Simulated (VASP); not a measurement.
# WSe2 in VASP: single point with PBE

Aim: the single point of WSe2 with PBE.

All numbers are computed with VASP 6.6.1; they aren't measurements. Logs are shortened: lines on timing, memory, paths and dates and some standing lists are left out, and cuts for length are marked.

## Step 1: The cell of the first run

The cell holds a slab with vacuum, 54 atoms: a = 9.954 Å, b = 9.954 Å, c = 24.069 Å, α = 90.00°, β = 90.00°, γ = 120.00°.

## Step 2: Single point, PBE

Input file INCAR:

```
ALGO = Normal
EDIFF = 1E-6
ENCUT = 520
GGA = PE
ISIF = 2
ISMEAR = 0
LASPH = True
LCHARG = False
LREAL = Auto
LUSENCCL = False
LWAVE = False
NBANDS = 267
NELM = 60
PREC = Accurate
SIGMA = 0.05
```

Input file KPOINTS:

```
k-points
0
Gamma
  3 3 1
```

Input file POSCAR:

```
WSe2
1.0
    9.9535600000      0.0000000000      0.0000000000
   -4.9767800000      8.6200360000      0.0000000000
    0.0000000000      0.0000000000     24.0685190000
W Se
18 36
Direct
    0.2222220000      0.1111110000      0.1415380000
    0.2222220000      0.4444440000      0.1415380000
    0.2222220000      0.7777780000      0.1415380000
    0.5555560000      0.1111110000      0.1415380000
    0.5555560000      0.4444440000      0.1415380000
    0.5555560000      0.7777780000      0.1415380000
    0.8888890000      0.1111110000      0.1415380000
    0.8888890000      0.4444440000      0.1415380000
    0.8888890000      0.7777780000      0.1415380000
    0.1111110000      0.2222220000      0.8584620000
    0.1111110000      0.5555560000      0.8584620000
    0.1111110000      0.8888890000      0.8584620000
    0.4444440000      0.2222220000      0.8584620000
    0.4444440000      0.5555560000      0.8584620000
    0.4444440000      0.8888890000      0.8584620000
    0.7777780000      0.2222220000      0.8584620000
    0.7777780000      0.5555560000      0.8584620000
    0.7777780000      0.8888890000      0.8584620000
    0.1111110000      0.2222220000      0.2105940000
    0.1111110000      0.5555560000      0.2105940000
    0.1111110000      0.8888890000      0.2105940000
    0.4444440000      0.2222220000      0.2105940000
    0.4444440000      0.5555560000      0.2105940000
    0.4444440000      0.8888890000      0.2105940000
    0.7777780000      0.2222220000      0.2105940000
    0.7777780000      0.5555560000      0.2105940000
    0.7777780000      0.8888890000      0.2105940000
    0.2222220000      0.1111110000      0.9275620000
    0.2222220000      0.4444440000      0.9275620000
    0.2222220000      0.7777780000      0.9275620000
    0.5555560000      0.1111110000      0.9275620000
    0.5555560000      0.4444440000      0.9275620000
    0.5555560000      0.7777780000      0.9275620000
    0.8888890000      0.1111110000      0.9275620000
    0.8888890000      0.4444440000      0.9275620000
    0.8888890000      0.7777780000      0.9275620000
    0.1111110000      0.2222220000      0.0724380000
    0.1111110000      0.5555560000      0.0724380000
    0.1111110000      0.8888890000      0.0724380000
    0.4444440000      0.2222220000      0.0724380000
    0.4444440000      0.5555560000      0.0724380000
    0.4444440000      0.8888890000      0.0724380000
    0.7777780000      0.2222220000      0.0724380000
    0.7777780000      0.5555560000      0.0724380000
    0.7777780000      0.8888890000      0.0724380000
    0.2222220000      0.1111110000      0.7894060000
    0.2222220000      0.4444440000      0.7894060000
    0.2222220000      0.7777780000      0.7894060000
    0.5555560000      0.1111110000      0.7894060000
    0.5555560000      0.4444440000      0.7894060000
    0.5555560000      0.7777780000      0.7894060000
    0.8888890000      0.1111110000      0.7894060000
    0.8888890000      0.4444440000      0.7894060000
    0.8888890000      0.7777780000      0.7894060000
```

Potentials or basis: VASP PAW PBE potentials, release 64 (W_sv, Se).

The run is started by

```
$ cat potpaw_PBE.64/W_sv/POTCAR potpaw_PBE.64/Se/POTCAR > POTCAR
$ mpirun -np 1 vasp_std > vasp.out
```

OUTCAR:

```text
EDIFF = 1E-6
   ENCUT = 520
   GGA = PE
   ISIF = 2
   ISMEAR = 0
   LASPH = True
   LREAL = Auto
   NELM = 60
   PREC = Accurate

 ion  position               nearest neighbor table
   1  0.222  0.111  0.142-  22 2.54  19 2.54  21 2.54  40 2.54  37 2.54  39 2.54   7 3.32   2 3.32
                             3 3.32   9 3.32   5 3.32   4 3.32
   2  0.222  0.444  0.142-  23 2.54  19 2.54  20 2.54  41 2.54  37 2.54  38 2.54   8 3.32   1 3.32
                             7 3.32   5 3.32   3 3.32   6 3.32
   3  0.222  0.778  0.142-  24 2.54  21 2.54  20 2.54  42 2.54  39 2.54  38 2.54   9 3.32   1 3.32
                             4 3.32   8 3.32   6 3.32   2 3.32
   4  0.556  0.111  0.142-  25 2.54  24 2.54  22 2.54  43 2.54  42 2.54  40 2.54   7 3.32   5 3.32
                             8 3.32   6 3.32   3 3.32   1 3.32
   5  0.556  0.444  0.142-  26 2.54  22 2.54  23 2.54  44 2.54  40 2.54  41 2.54   8 3.32   4 3.32
                             1 3.32   9 3.32   2 3.32   6 3.32
   6  0.556  0.778  0.142-  27 2.54  23 2.54  24 2.54  45 2.54  41 2.54  42 2.54   9 3.32   7 3.32
                             4 3.32   3 3.32   2 3.32   5 3.32
   7  0.889  0.111  0.142-  19 2.54  25 2.54  27 2.54  37 2.54  43 2.54  45 2.54   4 3.32   1 3.32
                             8 3.32   6 3.32   2 3.32   9 3.32
   8  0.889  0.444  0.142-  20 2.54  25 2.54  26 2.54  38 2.54  43 2.54  44 2.54   5 3.32   2 3.32
                             4 3.32   7 3.32   3 3.32   9 3.32
   9  0.889  0.778  0.142-  21 2.54  27 2.54  26 2.54  39 2.54  45 2.54  44 2.54   6 3.32   3 3.32
[... 62 lines left out ...]
 A1 = (   9.9535600000,   0.0000000000,   0.0000000000)
 A2 = (  -4.9767800000,   8.6200360000,   0.0000000000)
 A3 = (   0.0000000000,   0.0000000000,  24.0685190000)

Analysis of symmetry for initial positions (statically):
=====================================================================
 Subroutine PRICEL returns following result:

  LATTYP: Found a hexagonal cell.
 ALAT       =     3.3178500155
 C/A-ratio  =     7.2542516653

  Lattice vectors:

 A1 = (   3.3178500155,   0.0000000000,   0.0000000000)
 A2 = (  -1.6589250077,   2.8733424600,   0.0000000000)
 A3 = (   0.0000000000,   0.0000000000,  24.0685190000)

   9 primitive cells build up your supercell.

 Routine SETGRP: Setting up the symmetry group for a
 hexagonal supercell.

 Subroutine GETGRP returns: Found 12 space group operations
 (whereof 12 operations were pure point group operations)
 out of a pool of 24 trial point group operations.

The static configuration has the point symmetry D_3d.

Analysis of symmetry for dynamics (positions and initial velocities):
=====================================================================
 Subroutine PRICEL returns following result:

  LATTYP: Found a hexagonal cell.
 ALAT       =     3.3178500155
 C/A-ratio  =     7.2542516653

  Lattice vectors:

 A1 = (   3.3178500155,   0.0000000000,   0.0000000000)
 A2 = (  -1.6589250077,   2.8733424600,   0.0000000000)
 A3 = (   0.0000000000,   0.0000000000,  24.0685190000)

   9 primitive cells build up your supercell.

 Routine SETGRP: Setting up the symmetry group for a
 hexagonal supercell.

 Subroutine GETGRP returns: Found 12 space group operations
 (whereof 12 operations were pure point group operations)
 out of a pool of 24 trial point group operations.

The dynamic configuration has the point symmetry D_3d.

 Subroutine INISYM returns: Found 12 space group operations
 (whereof 12 operations are pure point group operations),
 and found     9 'primitive' translations

----------------------------------------------------------------------------------------

                                     Primitive cell

  volume of cell :     229.4529

  direct lattice vectors                    reciprocal lattice vectors
     3.317850015  0.000000000  0.000000000     0.301400002  0.174013368 -0.000000000
    -1.658925008  2.873342460  0.000000000     0.000000000  0.348026737  0.000000000
     0.000000000  0.000000000 24.068519000     0.000000000 -0.000000000  0.041548049

  length of vectors
     3.317850015  3.317850068 24.068519000     0.348026742  0.348026737  0.041548049

  position of ions in fractional coordinates (direct lattice)
     0.666666667  0.333333333  0.141538000
     0.333333333  0.666666667  0.858462000
     0.333333333  0.666666667  0.210594000
     0.666666667  0.333333333  0.927562000
     0.333333333  0.666666667  0.072438000
     0.666666667  0.333333333  0.789406000

  ion indices of the primitive-cell ions
   primitive index   ion index
                 1           1
                 2          10
                 3          19
                 4          28
                 5          37
                 6          46

----------------------------------------------------------------------------------------

 KPOINTS: k-points

Automatic generation of k-mesh.
 Grid dimensions read from file:
 generate k-points for:    3    3    1

 Generating k-lattice:

  Cartesian coordinates                     Fractional coordinates (reciprocal lattice)
     0.033488856  0.019334799 -0.000000000     0.333333333  0.000000000  0.000000000
     0.000000000  0.038669599  0.000000000     0.000000000  0.333333333  0.000000000
     0.000000000 -0.000000000  0.041548049     0.000000000  0.000000000  1.000000000

  Length of vectors
     0.038669599  0.038669599  0.041548049

  Shift w.r.t. Gamma in fractional coordinates (k-lattice)
     0.000000000  0.000000000  0.000000000

 Subroutine IBZKPT returns following result:
 ===========================================

 Found      3 irreducible k-points:

 Following reciprocal coordinates:
            Coordinates               Weight
  0.000000  0.000000  0.000000      1.000000
  0.333333  0.000000  0.000000      6.000000
  0.333333  0.333333  0.000000      2.000000
   k-points           NKPTS =      3   k-points in BZ     NKDIM =      3   number of bands    NBANDS=    267
   number of dos      NEDOS =    301   number of ions     NIONS =     54
   total plane-waves  NPLWV = ******
   dimension x,y,z NGX =    80 NGY =   80 NGZ =  180
   dimension x,y,z NGXF=   160 NGYF=  160 NGZF=  360
   ions per type =              18  36
   NGX,Y,Z   is equivalent  to a cutoff of  13.36, 13.36, 12.43 a.u.
   NGXF,Y,Z  is equivalent  to a cutoff of  26.72, 26.72, 24.87 a.u.
 SYSTEM =  unknown system
   PREC   = accura    normal or accurate (medium, high low for compatibility)
   ISTART =      0    job   : 0-new  1-cont  2-samecut
   ICHARG =      2    charge: 1-file 2-atom 10-const
   ISPIN  =      1    spin polarized calculation?
   LNONCOLLINEAR =      F non collinear calculations
   LSORBIT =      F    spin-orbit coupling
   LASPH  =      T    aspherical Exc in radial PAW
   ENCUT  =  520.0 eV  38.22 Ry    6.18 a.u.  18.51 18.51 44.75*2*pi/ulx,y,z
   NELM   =     60;   NELMIN=  2; NELMDL= -5     # of ELM steps
   EDIFF  = 0.1E-05   stopping-criterion for ELM
   LREAL  =      T    real-space projection
   EDIFFG = 0.1E-04   stopping-criterion for IOM
   NSW    =      0    number of steps for IOM
   IBRION =     -1    ionic relax: 0-MD 1-quasi-New 2-CG
   NFREE  =      0    steps in history (QN), initial steepest desc. (CG)
   ISIF   =      2    stress and relaxation
   ISYM   =      2    0-nonsym 1-usesym 2-fastsym
   POTIM  = 0.5000    time-step for ionic-motion
   TEBEG  =    0.0;   TEEND  =   0.0 temperature during run
   PSTRESS=    0.0 pullay stress
   NELECT =     468.0000    total number of electrons
   NUPDOWN=      -1.0000    fix difference up-down
   EMIN   =  10.00;   EMAX   =-10.00  energy-range for DOS
   EFERMI =   0.00;   METHOD = LEGACY
   ISMEAR =     0;   SIGMA  =   0.05  broadening in eV -4-tet -1-fermi 0-gaus
   EFERMI_NEDOS =   21; number of points for ismear=-14 and -15
   IALGO  =     38    algorithm
   IMIX   =      4    mixing-type and parameters
     AMIX     =   0.40;   BMIX     =  1.00
     AMIX_MAG =   1.60;   BMIX_MAG =  1.00
  volume/ion in A,a.u.               =      38.24       258.07
  Fermi-wavevector in a.u.,A,eV,Ry     =   0.998109  1.886152 13.554408  0.996221
  Thomas-Fermi vector in A             =   2.130310
   LORBIT       =      0    0 simple, 1 ext, 2 COOP (PROOUT), +10 PAW based schemes
   GGA     = PE    functional components
   LHFCALC =     F    Hartree Fock is set to
   AEXX    =    0.0000 exact exchange contribution
   IVDW    =     0    specifies the selected vdW correction
   LEPSILON=     F    determine dielectric tensor
   LRPA    =     F    only Hartree local field effects (RPA)
 non-spin polarized calculation
 Gauss-broadening in eV      SIGMA  =   0.05
  energy-cutoff  :      520.00
  volume of cell :     2065.08
 maximum number of plane-waves:     55643
 NGX is ok and might be reduce to    80

 number of electron     467.9999956 magnetization

 Free energy of the ion-electron system (eV)
  ---------------------------------------------------
  ext. energy  EPLUGINS =         0.00000000
  ---------------------------------------------------
  free energy    TOTEN  =      -389.04628109 eV

  energy without entropy =     -389.04628109  energy(sigma->0) =     -389.04628109

 E-fermi :   1.1100     XC(G=0):  -6.2246

 val. band max:        0.8006645978   @ k =   0.0000   0.0000   0.0000
 cond. band min:       2.2686292702   @ k =   0.0000   0.0000   0.0000
 fundamental gap:      1.4679646723
 Fermi energy:         1.1100448766

 k-point     1 :       0.0000    0.0000    0.0000
  band No.  band energies     occupation
      1     -73.3033      2.00000
      2     -73.3033      2.00000
      3     -73.2967      2.00000
      4     -73.2967      2.00000
      5     -73.2966      2.00000
      6     -73.2966      2.00000
[... 736 lines left out ...]
    245       2.9378      0.00000
    246       2.9378      0.00000
 [bands above 246 left out]

------------------------ aborting loop because EDIFF is reached ----------------------------------------

  FORCE on cell =-STRESS in cart. coord.  units (eV):
  Direction    XX          YY          ZZ          XY          YZ          ZX
  --------------------------------------------------------------------------------------
  -------------------------------------------------------------------------------------
  Total        9.8850248      9.8850252     21.8910891      0.0000000      0.0000000      0.0000000
  in kB        7.6692246      7.6692250     16.9840424      0.0000000      0.0000000      0.0000000
  external PRESSURE =      10.7741640 kB  Pullay stress =       0.0000000 kB

 VOLUME and BASIS-vectors are now :
 -----------------------------------------------------------------------------
  energy-cutoff  :      520.00
  volume of cell :     2065.08
      direct lattice vectors                 reciprocal lattice vectors
     9.953560000  0.000000000  0.000000000     0.100466567  0.058004398 -0.000000000
    -4.976780000  8.620036000  0.000000000     0.000000000  0.116008796  0.000000000
     0.000000000  0.000000000 24.068519000     0.000000000 -0.000000000  0.041548049

 POSITION                                       TOTAL-FORCE (eV/Angst)
 -----------------------------------------------------------------------------------
      1.65893      0.95778      3.40661        -0.000000     -0.000000      0.005554
      0.00000      3.83112      3.40661        -0.000000     -0.000000      0.005554
     -1.65893      6.70447      3.40661        -0.000000      0.000000      0.005554
      4.97678      0.95778      3.40661        -0.000000     -0.000000      0.005554
      3.31786      3.83112      3.40661        -0.000000      0.000000      0.005554
      1.65893      6.70447      3.40661        -0.000000     -0.000000      0.005554
[... 46 lines left out ...]
      6.63571      3.83112     18.99983        -0.000000      0.000000     -0.339394
      4.97678      6.70447     18.99983        -0.000000     -0.000000     -0.339394
 -----------------------------------------------------------------------------------
    total drift:                               -0.000000      0.000000     -0.000000

  FREE ENERGIE OF THE ION-ELECTRON SYSTEM (eV)
  ---------------------------------------------------
  free  energy   TOTEN  =      -389.0462810872 eV

  energy  without entropy=     -389.0462810872  energy(sigma->0) =     -389.04628109
```

Wall time 5.4 min (1 × NVIDIA H100 80GB with 1 thread of AMD EPYC 7R13 (Zen 3), shared host); peak memory 2.9 GiB.

What came out:

```
Free energy            : -389.0463 eV
Largest force          : 0.339 eV/Å
Band gap on the k mesh : 1.47 eV
```

Forces in eV/Å, atoms in the order of the input:
```
W    0.000  0.000  0.006
W    0.000  0.000  0.006
W    0.000  0.000  0.006
W    0.000  0.000  0.006
W    0.000  0.000  0.006
W    0.000  0.000  0.006
W    0.000  0.000  0.006
W    0.000  0.000  0.006
W    0.000  0.000  0.006
W    0.000  0.000 -0.006
W    0.000  0.000 -0.006
W    0.000  0.000 -0.006
W    0.000  0.000 -0.006
W    0.000  0.000 -0.006
W    0.000  0.000 -0.006
W    0.000  0.000 -0.006
W    0.000  0.000 -0.006
W    0.000  0.000 -0.006
Se   0.000  0.000  0.339
Se   0.000  0.000  0.339
Se   0.000  0.000  0.339
Se   0.000  0.000  0.339
Se   0.000  0.000  0.339
Se   0.000  0.000  0.339
Se   0.000  0.000  0.339
Se   0.000  0.000  0.339
Se   0.000  0.000  0.339
Se   0.000  0.000  0.295
Se   0.000  0.000  0.295
Se   0.000  0.000  0.295
Se   0.000  0.000  0.295
Se   0.000  0.000  0.295
Se   0.000  0.000  0.295
Se   0.000  0.000  0.295
Se   0.000  0.000  0.295
Se   0.000  0.000  0.295
Se   0.000  0.000 -0.295
Se   0.000  0.000 -0.295
Se   0.000  0.000 -0.295
Se   0.000  0.000 -0.295
Se   0.000  0.000 -0.295
Se   0.000  0.000 -0.295
Se   0.000  0.000 -0.295
Se   0.000  0.000 -0.295
Se   0.000  0.000 -0.295
Se   0.000  0.000 -0.339
Se   0.000  0.000 -0.339
Se   0.000  0.000 -0.339
Se   0.000  0.000 -0.339
Se   0.000  0.000 -0.339
Se   0.000  0.000 -0.339
Se   0.000  0.000 -0.339
Se   0.000  0.000 -0.339
Se   0.000  0.000 -0.339
```

Caveat: there is no dipole correction, which matters where the two faces differ; spin-orbit coupling is left out, which moves the levels of the heavy elements.
